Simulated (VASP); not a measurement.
Here is a VASP 6.6.1 calculation.

The input INCAR:

```
SYSTEM = TiAl3
  PREC = Accurate
  ENCUT = 600
  EDIFF = 1E-7
  ISMEAR = 0
  SIGMA = 0.1
  LREAL = .False.
  LASPH = .True.
  NELM = 60
  ALGO = Fast
  ISIF = 4
  LWAVE = .False.
  LCHARG = .False.
  GGA = PE
  IBRION = 2
  NSW = 50
  EDIFFG = -0.01
```

Contents of KPOINTS:

```
Automatic mesh
0
Gamma
  12 12 8
  0 0 0
```

POSCAR

```
TiAl3
1.0
    5.7365435656     -0.0000000297      0.0000000000
   -2.8682717571      4.9679924726      0.0000000000
    0.0000000000      0.0000000000      4.9049741743
Ti Al
2 6
Direct
    0.3333333333      0.6666666667      0.7500000000
    0.6666666667      0.3333333333      0.2500000000
    0.8338004109      0.6676008218      0.7500000000
    0.1661995891      0.3323991782      0.2500000000
    0.3323991782      0.1661995891      0.7500000000
    0.6676008218      0.8338004109      0.2500000000
    0.1661995891      0.8338004109      0.2500000000
    0.8338004109      0.1661995891      0.7500000000
```

Potentials or basis: VASP PAW PBE potentials, release 64 (Ti_sv, Al).

Run with:

```bash
$ cat potpaw_PBE.64/Ti_sv/POTCAR potpaw_PBE.64/Al/POTCAR > POTCAR
$ mpirun -np 1 vasp_std > vasp.out
```

Q: What does it give for the band gap on the k mesh?

A: Zero (bands 21 and 22 overlap by 1.11 eV).

Step by step:
| step | energy change (eV) | largest force (eV/Å) | pressure (GPa) | volume (Å³) |
| --- | --- | --- | --- | --- |
| 1 | 0.0000 | 0.0137 | -8.06 | 139.79 |
| 2 | -0.0012 | 0.0153 | -8.04 | 139.79 |
| 3 | -0.0019 | 0.0168 | -8.00 | 139.79 |
| 4 | -0.0014 | 0.0177 | -7.90 | 139.79 |
| 5 | -0.0020 | 0.0173 | -7.98 | 139.79 |
| 6 | -0.0020 | 0.0175 | -7.97 | 139.79 |
| 7 | -0.0021 | 0.0079 | -7.97 | 139.79 |

Run time: the PBE cell relaxation behind this (8 atoms in its input) needed 72 min on one MPI rank of Intel Xeon Platinum 8488C (Sapphire Rapids). The host was shared with other jobs.
